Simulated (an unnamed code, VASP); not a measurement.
K: VASP beside the unnamed code

```
K
1.0
     4.30411   -4.30355    0.00000
     4.30411    4.30355    0.00000
     0.00000    0.00000   11.40930
K
5
Direct
  0.50000 0.00000 0.30999
  0.00000 0.50000 0.69001
  0.00000 0.50000 0.30999
  0.50000 0.00000 0.69001
  0.00000 0.00000 0.00000
```

Alike in both runs: functional PBE; k mesh 6 × 6 × 6; occupations gaussian, width 0.1 eV; no spin polarisation.

The unnamed code relaxed the structure, and its values are those at the end. VASP's run is a single point on that final structure, the one shown.

|  | VASP | unnamed code |
| --- | --- | --- |
| version | VASP 6.6.1 | unnamed code |
| potentials or method | VASP PAW PBE potentials, release 64 (K_sv) | scalar-relativistic, plane waves, PAW |
| plane-wave cutoff (eV) | 520 | 420 |
| valence electrons in the cell | 45 | 45 |

|  | VASP | unnamed code | unnamed code less VASP |
| --- | --- | --- | --- |
| gap on the k mesh at the Fermi level (eV) | none | none | - |
| pressure (GPa) | 0.0 | 0.0 | +0.01 |

A gap of «none» marks a metal or a gap that the smearing closes.
